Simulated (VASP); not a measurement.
## Zr3H: single point with LDA

The system is Zr3H, a slab with vacuum.

```
CELL_PARAMETERS angstrom
3.12329 0.00000 0.00000
0.00000 3.12329 0.00000
0.00000 0.00000 21.17391
ATOMIC_POSITIONS crystal
Zr 0.50000 0.50000 0.18891
Zr 0.00000 0.00000 0.28748
Zr 0.50000 0.50000 0.38604
H 0.87500 0.87500 0.50930
```

| Property | Result |
| --- | --- |
| Program | VASP 6.6.1 |
| Task | single point |
| Functional | LDA |
| Potentials or basis | VASP PAW LDA potentials, release 64 (Zr_sv, H) |
| Cutoff | 400 eV |
| k mesh | 9 × 9 × 1 |
| Occupations | gaussian, width 0.1 eV |
| Spin | no spin polarisation |
| Dipole correction | yes |
| Further INCAR settings | ALGO = Normal; EDIFF = 1e-06; NBANDS = 26; NELMDL = -8 |

```
Largest force          : 1.876 eV/Å
Band gap on the k mesh : zero (an odd number of electrons rules out a gap without spin polarisation)
```

Forces on the atoms (eV/Å):
```
Zr   0.005  0.005 -0.015
Zr  -0.002 -0.002 -0.418
Zr   0.059  0.059  1.875
H   -0.062 -0.062 -1.441
```

Levels at points of the mesh, in eV from the Fermi level:
| k point | band 15 | band 16 | band 17 | band 18 | band 19 | band 20 | band 21 | band 22 | band 23 | band 24 |
| --- | --- | --- | --- | --- | --- | --- | --- | --- | --- | --- |
| (0.00, 0.00, 0.00) | -3.13 | -2.38 | -2.05 | -1.23 | 0.04 | 0.51 | 1.26 | 1.26 | 2.16 | 2.67 |

It took 2.8 min on 1 thread of Intel Xeon 8481C, on a shared host, peak memory 0.24 GiB.
